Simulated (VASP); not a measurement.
Here is a VASP 6.6.1 calculation.

File INCAR:

```
SYSTEM = Cr
ALGO     = Normal         ! electronic algorithm
EDIFF    = 1E-6           ! SCF threshold, eV
ENCUT    = 520            ! plane-wave cutoff, eV
GGA      = PS             ! functional
ISIF     = 2              ! what is computed and relaxed
ISMEAR   = -1             ! smearing method
LASPH    = .True.         ! aspherical terms in the spheres
LCHARG   = .True.         ! write CHGCAR
LELF     = .True.         ! ELF
LREAL    = .False.        ! projectors in reciprocal space
LVHAR    = .True.       
LWAVE    = .False.        ! write WAVECAR
NBANDS   = 12             ! bands
NELM     = 80             ! most SCF steps
PREC     = Accurate       ! precision mode
SIGMA    = 0.1            ! smearing width, eV
```

The input KPOINTS:

```
k-points
0
Gamma
  15 15 15
  0 0 0
```

File POSCAR:

```
Cr
1.0
    2.3069709391      0.0000000000      0.0000000000
    0.0000000000      2.3069709391      0.0000000000
    0.0000000000      0.0000000000      2.3069709391
Cr
1
Direct
    0.0000000000      0.0000000000      0.0000000000
```

Potentials or basis: VASP PAW PBE potentials, release 64 (Cr_pv).

Launch:

```console
$ cat potpaw_PBE.64/Cr_pv/POTCAR > POTCAR
$ mpirun -np 1 vasp_std > vasp.out
```

(1) Estimate the pressure.

(2) Estimate the band gap on the k mesh.

Results:

(1) 0.5 GPa.

(2) zero (band 6 reaches 11.10 eV, above the bottom of band 7 at 9.31 eV).

Caveat: the PAW data sets were made with another functional, which shifts forces and pressure a little; the run has no spin polarisation.

Time and hardware: the PBEsol single point behind this took 6.8 s of wall time on one MPI rank of Intel Xeon 6975P-C. The host was shared with other jobs, which can slow a run.
